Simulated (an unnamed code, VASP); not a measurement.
Cu: VASP beside the unnamed code

Contents of INCAR:

```
PREC = Accurate ; ENCUT = 600
EDIFF = 1E-7 ; ISMEAR = -1
SIGMA = 0.1 ; LREAL = False
LASPH = True ; NELM = 80
ALGO = Normal ; ISIF = 3
LWAVE = False ; LCHARG = False
GGA = B5 ; ALDAX = 1.0
AGGAX = 1.0 ; AGGAC = 1.0
ALDAC = 0.0 ; IBRION = 2
NSW = 80 ; EDIFFG = -0.01
```

KPOINTS

```
Automatic mesh
0
Gamma
  13 13 13
```

The input POSCAR:

```
Cu
1.0
    2.3364585681      0.0000000000      0.0000000000
    0.0000000000      2.3364585681      0.0000000000
    0.0000000000      0.0000000000      2.3364585681
Cu
1
Direct
    0.0000000000      0.0000000000      0.0000000000
```

Input for the unnamed code:

```yaml
crystal:
  lattice:
    - [2.3364585681, 0.0, 0.0]
    - [0.0, 2.3364585681, 0.0]
    - [0.0, 0.0, 2.3364585681]
  atoms:
    - { symbol: Cu, position: [0.0, 0.0, 0.0] }
hamiltonian:
  xc: blyp
  pseudopotentials:
    kind: paw
    paw:
      Cu: "pseudopotentials/Cu.paw"
basis:
  ecutwfc: 420
  fft_grid_basis: typed
kpoints:
  mp_grid: { grid: [13, 13, 13], shift: [0, 0, 0] }
magnetization:
  spin_polarized: false
scf:
  occupations: { method: fermi_dirac, width: 0.1 }
relax:
  max_steps: 60
  f_tol: 0.01
  cell: {}
```

Alike in both runs: task relaxation of cell and atoms; functional BLYP; k mesh 13 × 13 × 13; occupations fermi-dirac, width 0.1 eV; no spin polarisation.

```csv
,VASP,unnamed code
version,VASP 6.6.1,unnamed code
potentials or method,"VASP PAW PBE potentials, release 64 (Cu), cutoff 600 eV","plane waves (420 eV) with PAW, scalar-relativistic"
valence electrons in the cell,11,19
```

VASP gave:

| Property | Result |
| --- | --- |
| relaxed volume (Å³/atom) | 14.88 |
| relaxed cell length with the largest relative difference (Å) | 2.459 |

Problem. Which values does the unnamed code return?

Solution. Relaxed volume (Å³/atom): 14.81; relaxed cell length with the largest relative difference (Å): 2.456.

VASP's potentials were made for PBE, not for BLYP. VASP's potentials hold 11 valence electrons a cell and the unnamed code's 19, so a difference there can come from the potentials and not from the codes.

Noted on VASP's run: the volume moved by over 15 %.

Cost of the runs:

- unnamed code: 6.3 s of wall time on 2 threads of an Arm Neoverse N1.

Each run was timed once on a host shared with other jobs, which can slow it. The unnamed code's time covers its whole relaxation, of 7 steps. The unnamed code was a development build. These times show the scale of the cost.
